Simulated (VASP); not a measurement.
# InSb in VASP: a series of runs

InSb is run at these levels: PBE+D3(BJ); tasks: single point.

Program: VASP 6.6.1. These are calculated values, not measurements. Logs are shortened: lines on timing, memory, paths and dates and some standing lists are left out, and cuts for length are marked.

## (1) The cell of the first run

The cell holds a slab with vacuum, 4 atoms: a = 4.645 Å, b = 4.645 Å, c = 19.049 Å, α = 90.00°, β = 90.00°, γ = 120.00°.

## (2) Single point, PBE+D3(BJ) (layers slid over each other)

Input file INCAR:

```
  PREC = Accurate
  ENCUT = 400
  EDIFF = 1E-6
  ISMEAR = 0
  SIGMA = 0.05
  LREAL = False
  LASPH = True
  NELM = 120
  ALGO = Normal
  ISIF = 2
  LWAVE = False
  LCHARG = True
  LDIPOL = True
  IDIPOL = 3
  DIPOL = 0.5 0.5 0.387
  GGA = PE
  IVDW = 12
  LELF = True
  LVHAR = True
  LVACPOTAV = True
  NBANDS = 26
  GGA_COMPAT = False
  NELMDL = -8
```

Input file KPOINTS:

```
Automatic mesh
0
Gamma
  6 6 1
```

Input file POSCAR:

```
InSb
1.0
    4.6453220953      0.0000000000      0.0000000000
   -2.3226610477      4.0229669433      0.0000000000
    0.0000000000      0.0000000000     19.0491157136
In Sb
2 2
Direct
    0.3333333333      0.6666666667      0.2768925307
    0.7777777778      0.5555555556      0.5380362988
    0.6666666667      0.3333333333      0.2362314381
    0.4444444444      0.8888888889      0.4973752062
```

Potentials or basis: VASP PAW PBE potentials, release 64 (In_d, Sb).

On the command line:

```
$ cat potpaw_PBE.64/In_d/POTCAR potpaw_PBE.64/Sb/POTCAR > POTCAR
$ mpirun -np 1 vasp_std > vasp.out
```

OUTCAR:

```text
PREC = Accurate
   ENCUT = 400
   EDIFF = 1E-6
   ISMEAR = 0
   LREAL = False
   LASPH = True
   NELM = 120
   ISIF = 2
   GGA = PE
   IVDW = 12
   NELMDL = -8
 IVDW          = 12

 ion  position               nearest neighbor table
   1  0.333  0.667  0.277-   3 2.79   3 2.79   3 2.79
   2  0.778  0.556  0.538-   4 2.79   4 2.79   4 2.79
   3  0.667  0.333  0.236-   1 2.79   1 2.79   1 2.79
   4  0.444  0.889  0.497-   2 2.79   2 2.79   2 2.79

  LATTYP: Found a hexagonal cell.
 ALAT       =     4.6453220953
 C/A-ratio  =     4.1007093422

  Lattice vectors:

 A1 = (   4.6453220953,   0.0000000000,   0.0000000000)
 A2 = (  -2.3226610477,   4.0229669433,   0.0000000000)
 A3 = (   0.0000000000,   0.0000000000,  19.0491157136)

Analysis of symmetry for initial positions (statically):
=====================================================================
 Subroutine PRICEL returns:
 Original cell was already a primitive cell.

 Routine SETGRP: Setting up the symmetry group for a
 hexagonal supercell.

 Subroutine GETGRP returns: Found  2 space group operations
 (whereof  2 operations were pure point group operations)
 out of a pool of 24 trial point group operations.

The static configuration has the point symmetry C_1h.

Analysis of symmetry for dynamics (positions and initial velocities):
=====================================================================
 Subroutine PRICEL returns:
 Original cell was already a primitive cell.

 Routine SETGRP: Setting up the symmetry group for a
 hexagonal supercell.

 Subroutine GETGRP returns: Found  2 space group operations
 (whereof  2 operations were pure point group operations)
 out of a pool of 24 trial point group operations.

The dynamic configuration has the point symmetry C_1h.

 Subroutine INISYM returns: Found  2 space group operations
 (whereof  2 operations are pure point group operations),
 and found     1 'primitive' translations

----------------------------------------------------------------------------------------

                                     Primitive cell

  volume of cell :     355.9894

  direct lattice vectors                    reciprocal lattice vectors
     4.645322095  0.000000000  0.000000000     0.215270326  0.124286380  0.000000000
    -2.322661048  4.022966943  0.000000000     0.000000000  0.248572761  0.000000000
     0.000000000  0.000000000 19.049115714     0.000000000  0.000000000  0.052495875

  length of vectors
     4.645322095  4.645322095 19.049115714     0.248572761  0.248572761  0.052495875

  position of ions in fractional coordinates (direct lattice)
     0.333333333  0.666666667  0.276892531
     0.777777778  0.555555556  0.538036299
     0.666666667  0.333333333  0.236231438
     0.444444444  0.888888889  0.497375206

  ion indices of the primitive-cell ions
   primitive index   ion index
                 1           1
                 2           2
                 3           3
                 4           4

----------------------------------------------------------------------------------------

 KPOINTS: Automatic mesh

Automatic generation of k-mesh.
 Grid dimensions read from file:
 generate k-points for:    6    6    1

 Generating k-lattice:

  Cartesian coordinates                     Fractional coordinates (reciprocal lattice)
     0.035878388  0.020714397  0.000000000     0.166666667  0.000000000  0.000000000
     0.000000000  0.041428793  0.000000000     0.000000000  0.166666667  0.000000000
     0.000000000  0.000000000  0.052495875     0.000000000  0.000000000  1.000000000

  Length of vectors
     0.041428793  0.041428793  0.052495875

  Shift w.r.t. Gamma in fractional coordinates (k-lattice)
     0.000000000  0.000000000  0.000000000

 Subroutine IBZKPT returns following result:
 ===========================================

 Found     13 irreducible k-points:

 Following reciprocal coordinates:
            Coordinates               Weight
  0.000000  0.000000  0.000000      1.000000
  0.166667 -0.000000  0.000000      4.000000
  0.000000  0.166667  0.000000      2.000000
  0.333333 -0.000000  0.000000      4.000000
  0.000000  0.333333  0.000000      2.000000
  0.500000 -0.000000  0.000000      2.000000
  0.000000  0.500000  0.000000      1.000000
  0.166667  0.166667  0.000000      4.000000
 -0.333333  0.166667  0.000000      2.000000
  0.333333  0.166667  0.000000      4.000000
 -0.166667  0.500000  0.000000      4.000000
  0.500000  0.333333  0.000000      4.000000
  0.333333  0.333333  0.000000      2.000000
   k-points           NKPTS =     13   k-points in BZ     NKDIM =     13   number of bands    NBANDS=     26
   number of dos      NEDOS =    301   number of ions     NIONS =      4
   total plane-waves  NPLWV = 113400
   dimension x,y,z NGX =    30 NGY =   30 NGZ =  126
   dimension x,y,z NGXF=    60 NGYF=   60 NGZF=  252
   ions per type =               2   2
   NGX,Y,Z   is equivalent  to a cutoff of  10.74, 10.74, 11.00 a.u.
   NGXF,Y,Z  is equivalent  to a cutoff of  21.47, 21.47, 21.99 a.u.
 SYSTEM =  unknown system
   PREC   = accura    normal or accurate (medium, high low for compatibility)
   ISTART =      0    job   : 0-new  1-cont  2-samecut
   ICHARG =      2    charge: 1-file 2-atom 10-const
   ISPIN  =      1    spin polarized calculation?
   LNONCOLLINEAR =      F non collinear calculations
   LSORBIT =      F    spin-orbit coupling
   LASPH  =      T    aspherical Exc in radial PAW
   ENCUT  =  400.0 eV  29.40 Ry    5.42 a.u.   7.58  7.58 31.06*2*pi/ulx,y,z
   NELM   =    120;   NELMIN=  2; NELMDL= -8     # of ELM steps
   EDIFF  = 0.1E-05   stopping-criterion for ELM
   LREAL  =      F    real-space projection
   EDIFFG = 0.1E-04   stopping-criterion for IOM
   NSW    =      0    number of steps for IOM
   IBRION =     -1    ionic relax: 0-MD 1-quasi-New 2-CG
   NFREE  =      0    steps in history (QN), initial steepest desc. (CG)
   ISIF   =      2    stress and relaxation
   ISYM   =      2    0-nonsym 1-usesym 2-fastsym
   POTIM  = 0.5000    time-step for ionic-motion
   TEBEG  =    0.0;   TEEND  =   0.0 temperature during run
   PSTRESS=    0.0 pullay stress
   NELECT =      36.0000    total number of electrons
   NUPDOWN=      -1.0000    fix difference up-down
   EMIN   =  10.00;   EMAX   =-10.00  energy-range for DOS
   EFERMI =   0.00;   METHOD = LEGACY
   ISMEAR =     0;   SIGMA  =   0.05  broadening in eV -4-tet -1-fermi 0-gaus
   EFERMI_NEDOS =   21; number of points for ismear=-14 and -15
   IALGO  =     38    algorithm
   IMIX   =      4    mixing-type and parameters
     AMIX     =   0.40;   BMIX     =  1.00
     AMIX_MAG =   1.60;   BMIX_MAG =  1.00
  volume/ion in A,a.u.               =      89.00       600.58
  Fermi-wavevector in a.u.,A,eV,Ry     =   0.762717  1.441326  7.915011  0.581737
  Thomas-Fermi vector in A             =   1.862240
   LORBIT       =      0    0 simple, 1 ext, 2 COOP (PROOUT), +10 PAW based schemes
   GGA     = PE    functional components
   LHFCALC =     F    Hartree Fock is set to
   AEXX    =    0.0000 exact exchange contribution
   IVDW    =    12    specifies the selected vdW correction
   LEPSILON=     F    determine dielectric tensor
   LRPA    =     F    only Hartree local field effects (RPA)
 non-spin polarized calculation
 Gauss-broadening in eV      SIGMA  =   0.05
  energy-cutoff  :      400.00
  volume of cell :      355.99
 maximum number of plane-waves:      6493
   NGX = 15   NGY = 15   NGZ = 63

 number of electron      35.9999997 magnetization

 dipolmoment           0.000000      0.000000     -0.146684 electrons x Angstroem

 Free energy of the ion-electron system (eV)
  ---------------------------------------------------
  ext. energy  EPLUGINS =         0.00000000
  ---------------------------------------------------
  free energy    TOTEN  =       -12.41801059 eV

  energy without entropy =      -12.41680542  energy(sigma->0) =      -12.41740800

 E-fermi :  -0.7972     XC(G=0):  -4.2102

 val. band max:       -0.8431772289   @ k =   0.0000   0.0000   0.0000
 cond. band min:      -0.7664295362   @ k =   0.0000   0.0000   0.0000
 fundamental gap:      0.0767476927
 Fermi energy:        -0.7972393202

 k-point     1 :       0.0000    0.0000    0.0000
  band No.  band energies     occupation
      1     -15.7671      2.00000
      2     -15.7032      2.00000
      3     -15.7031      2.00000
      4     -15.6282      2.00000
      5     -15.6270      2.00000
      6     -15.0671      2.00000
[... 18 lines left out ...]
     25       3.2333      0.00000
     26       3.2653      0.00000

 k-point     2 :       0.1667   -0.0000    0.0000
  band No.  band energies     occupation
      1     -15.7624      2.00000
      2     -15.7090      2.00000
      3     -15.7024      2.00000
      4     -15.6301      2.00000
      5     -15.6220      2.00000
      6     -15.0626      2.00000
[... 18 lines left out ...]
     25       3.3204      0.00000
     26       3.4275      0.00000

 k-point     3 :       0.0000    0.1667    0.0000
  band No.  band energies     occupation
      1     -15.7622      2.00000
      2     -15.7092      2.00000
      3     -15.7022      2.00000
      4     -15.6311      2.00000
      5     -15.6213      2.00000
      6     -15.0628      2.00000
[... 18 lines left out ...]
     25       3.3044      0.00000
     26       3.4108      0.00000

 k-point     4 :       0.3333   -0.0000    0.0000
  band No.  band energies     occupation
      1     -15.7553      2.00000
      2     -15.7187      2.00000
      3     -15.7014      2.00000
      4     -15.6353      2.00000
      5     -15.6094      2.00000
      6     -15.0563      2.00000
[... 18 lines left out ...]
     25       4.4716      0.00000
     26       4.5186      0.00000
[... 177 lines left out ...]
      1     -15.7493      2.00000
      2     -15.7235      2.00000
      3     -15.7024      2.00000
      4     -15.6373      2.00000
      5     -15.6050      2.00000
      6     -15.0526      2.00000
[... 18 lines left out ...]
     25       4.4293      0.00000
     26       4.7975      0.00000

 k-point    12 :       0.5000    0.3333    0.0000
  band No.  band energies     occupation
      1     -15.7503      2.00000
      2     -15.7229      2.00000
      3     -15.7027      2.00000
      4     -15.6363      2.00000
      5     -15.6054      2.00000
      6     -15.0518      2.00000
[... 18 lines left out ...]
     25       4.4211      0.00000
     26       4.7286      0.00000

 k-point    13 :       0.3333    0.3333    0.0000
  band No.  band energies     occupation
      1     -15.7445      2.00000
      2     -15.7265      2.00000
      3     -15.7041      2.00000
      4     -15.6362      2.00000
      5     -15.6050      2.00000
      6     -15.0475      2.00000
[... 18 lines left out ...]
     25       4.4113      0.00000
     26       4.7083      0.00000

------------------------ aborting loop because EDIFF is reached ----------------------------------------

 Edisp (eV)   -0.73266

 E8    (eV) :    -0.3604

  FORCE on cell =-STRESS in cart. coord.  units (eV):
  Direction    XX          YY          ZZ          XY          YZ          ZX
  --------------------------------------------------------------------------------------
  -------------------------------------------------------------------------------------
  Total      -0.08886    -0.00971    -0.81307     0.00000    -0.10272     0.00000
  in kB      -0.39991    -0.04368    -3.65934     0.00000    -0.46229     0.00000
  external pressure =       -1.37 kB  Pullay stress =        0.00 kB

 VOLUME and BASIS-vectors are now :
 -----------------------------------------------------------------------------
  energy-cutoff  :      400.00
  volume of cell :      355.99
      direct lattice vectors                 reciprocal lattice vectors
     4.645322095  0.000000000  0.000000000     0.215270326  0.124286380  0.000000000
    -2.322661048  4.022966943  0.000000000     0.000000000  0.248572761  0.000000000
     0.000000000  0.000000000 19.049115714     0.000000000  0.000000000  0.052495875

 POSITION                                       TOTAL-FORCE (eV/Angst)
 -----------------------------------------------------------------------------------
     -0.00000      2.68198      5.27456        -0.000000      0.013858      0.191195
      2.32266      2.23498     10.24912        -0.000000      0.008165     -0.045391
      2.32266      1.34099      4.50000        -0.000000      0.010187     -0.014972
     -0.00000      3.57597      9.47456         0.000000     -0.032210     -0.130832
 -----------------------------------------------------------------------------------
    total drift:                               -0.000001     -0.000427      0.001549

  FREE ENERGIE OF THE ION-ELECTRON SYSTEM (eV)
  ---------------------------------------------------
  free  energy   TOTEN  =       -13.1506716194 eV

  energy  without entropy=      -13.1494664456  energy(sigma->0) =      -13.15006903

 vacuum level on the upper side and lower side of the slab         2.868         4.289
```

Wall time 2.3 min (1 thread of Intel Xeon (Emerald Rapids), shared host); peak memory 0.37 GiB.

Results:

```
Free energy                : -13.1507 eV
Largest force              : 0.192 eV/Å
Band gap on the k mesh     : 0.08 eV
Dispersion energy per atom : -0.183 eV
```

Forces on the atoms (eV/Å):
```
In   0.000  0.014  0.191
In   0.000  0.008 -0.045
Sb   0.000  0.010 -0.015
Sb   0.000 -0.032 -0.131
```

Caveat: the cell differs from its parent crystal (layers slid over each other); semilocal functionals underestimate gaps, and a narrow one can read as zero; spin-orbit coupling is left out, which moves the levels of the heavy elements.

## (3) Single point, PBE+D3(BJ) (layers slid over each other)

Input file INCAR:

```
SYSTEM = InSb
ALGO = Normal ; DIPOL = 0.5 0.5 0.387
EDIFF = 1E-6 ; ENCUT = 400
GGA = PE ; GGA_COMPAT = .False.
IDIPOL = 3 ; ISIF = 2
ISMEAR = 0 ; IVDW = 12
LASPH = .True. ; LCHARG = .False.
LDIPOL = .True. ; LREAL = .False.
LWAVE = .False. ; NBANDS = 26
NELM = 120 ; NELMDL = -8
PREC = Accurate ; SIGMA = 0.05
```

Input file KPOINTS:

```
k-points
0
Gamma
  6 6 1
  0 0 0
```

Input file POSCAR:

```
InSb
1.0
    4.6453220953      0.0000000000      0.0000000000
   -2.3226610477      4.0229669433      0.0000000000
    0.0000000000      0.0000000000     19.0491157136
In Sb
2 2
Direct
    0.3333333333      0.6666666667      0.2768925307
    1.1111111111      0.5555555556      0.5380362988
    0.6666666667      0.3333333333      0.2362314381
    0.7777777778      0.8888888889      0.4973752062
```

Potentials or basis: VASP PAW PBE potentials, release 64 (In_d, Sb).

On the command line:

```
$ cat potpaw_PBE.64/In_d/POTCAR potpaw_PBE.64/Sb/POTCAR > POTCAR
$ mpirun -np 1 vasp_std > vasp.out
```

Wall time 2.9 min (1 thread of Intel Xeon 8481C, shared host); peak memory 0.37 GiB.

Results (log left out):

* Free energy: -13.1393 eV
* Largest force: 0.148 eV/Å
* Band gap on the k mesh: 0.13 eV
* Dispersion energy per atom: -0.183 eV

Forces on the atoms (eV/Å):
```
In   0.020  0.011  0.146
In  -0.008 -0.004 -0.015
Sb  -0.011 -0.006  0.015
Sb  -0.002 -0.001 -0.146
```

Levels at points of the mesh, in eV from the valence-band top:
| k point | band 16 | band 17 | band 18 | band 19 | band 20 | band 21 |
| --- | --- | --- | --- | --- | --- | --- |
| (0.00, 0.00, 0.00) | -0.62 | 0.00 | 0.00 | 0.13 | 0.74 | 2.16 |
| (0.50, 0.00, 0.00) | -1.21 | -1.16 | -0.53 | 0.61 | 1.29 | 1.76 |
| (0.00, 0.50, 0.00) | -1.23 | -1.14 | -0.54 | 0.65 | 1.25 | 1.75 |

Caveat: the cell differs from its parent crystal (layers slid over each other); semilocal functionals underestimate gaps, and a narrow one can read as zero; spin-orbit coupling is left out, which moves the levels of the heavy elements.
